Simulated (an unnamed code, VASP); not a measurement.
# BaTiO3: VASP beside the unnamed code

```
CELL_PARAMETERS angstrom
3.87427 0.00000 0.00000
0.00000 3.87427 0.00000
0.00000 0.00000 3.87427
ATOMIC_POSITIONS crystal
Ba 0.00000 0.00000 0.00000
Ti 0.50000 0.50000 0.50000
O 0.50000 0.50000 0.00000
O 0.50000 0.00000 0.50000
O 0.00000 0.50000 0.50000
```

Change from the starting cell: hydrostatic strain -3.0%.

Alike in both runs: task single point; functional HSE06; k mesh 4 × 4 × 4; no spin polarisation.

|  | VASP | unnamed code |
| --- | --- | --- |
| version | VASP 6.6.1 | unnamed code |
| potentials or method | VASP PAW PBE potentials, release 64 (Ba_sv, Ti_sv, O) | plane waves, PAW |
| plane-wave cutoff (eV) | 520 | 420 |
| occupations | gaussian, width 0.01 eV | fixed |
| valence electrons in the cell | 40 | 40 |

|  | VASP | unnamed code | unnamed code less VASP |
| --- | --- | --- | --- |
| gap on the k mesh at the Fermi level (eV) | 3.37 | 3.42 | +0.047 |
| pressure (GPa) | 19.7 | 17.4 | -2.36 |

The unnamed code's warnings: stress exchange threshold loose, stress scf threshold loose.

Neither program's run includes spin-orbit coupling.

Run times:

- unnamed code: 122 s of wall time on 4 threads of an Intel Xeon at 2.5 GHz (Skylake/Cascade Lake), started by `dft run input.yaml --threads 4 --pin off --max-ram 4608MiB --backend cpu --events-out ev --progress --plain --runs-dir out`.

Each time is that of a single run on a shared host, so it is rough. A run may also have computed things that aren't shown. The unnamed code was a development build.
